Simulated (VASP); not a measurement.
Set up this calculation in VASP 6.6.1, as the native input.

```
Task                   : single point
Functional             : PBEsol
Potentials or basis    : VASP PAW PBE potentials, release 64 (Fe, O)
Cutoff                 : 600 eV
k mesh                 : 8 × 8 × 8
Occupations            : gaussian, width 0.05 eV
Spin                   : collinear spin, ferromagnetic start
Starting moments       : [4.0, 0.0] μB
Hubbard terms          : Fe d U = 7.0 eV
Dipole correction      : no
Further INCAR settings : ALGO = Normal; EDIFF = 1e-06; NBANDS = 18
```

The structure of FeO lies in POSCAR:

```
FeO
1.0
    1.5176821100      0.8762341800      2.5157945800
   -1.5176821100      0.8762341800      2.5157945800
    0.0000000000     -1.7524683500      2.5157945800
Fe O
1 1
Direct
    0.0000000000      0.0000000000      0.0000000000
    0.5000000000      0.5000000000      0.5000000000
```

The input as run:

INCAR

```
PREC = Accurate
ENCUT = 600
EDIFF = 1E-6
ISMEAR = 0
SIGMA = 0.05
LREAL = F
LASPH = T
NELM = 200
ALGO = Normal
ISIF = 2
LWAVE = F
LCHARG = F
ISPIN = 2
MAGMOM = 4 0
LORBIT = 11
LMAXMIX = 4
LDAU = T
LDAUTYPE = 2
LDAUL = 2 -1
LDAUU = 7 0
LDAUJ = 0 0
LDAUPRINT = 1
GGA = PS
NBANDS = 18
GGA_COMPAT = F
```

KPOINTS

```
Automatic mesh
0
Gamma
  8 8 8
```

Potentials or basis: VASP PAW PBE potentials, release 64 (Fe, O).

Command:

```bash
$ cat potpaw_PBE.64/Fe/POTCAR potpaw_PBE.64/O/POTCAR > POTCAR
$ mpirun -np 1 vasp_std > vasp.out
```

Results of the run:

```json
{"Pressure": "-10.6 GPa", "Band gap on the k mesh": "zero (filled and empty bands overlap)", "Net moment": "4.00 μB per cell", "Site moments": "Fe +3.96; O +0.14 μB", "Valence electrons inside the program's atomic spheres": "Fe 6.77; O 4.99"}
```

Caveat: the cell stands under tension; the PAW data sets were made with another functional, which shifts forces and pressure a little; a cell with one magnetic atom can't hold antiferromagnetic order, which such compounds often take.

Run time: 41 s on 1 thread of Intel Xeon 8481C, on a shared host, peak memory 0.18 GiB.
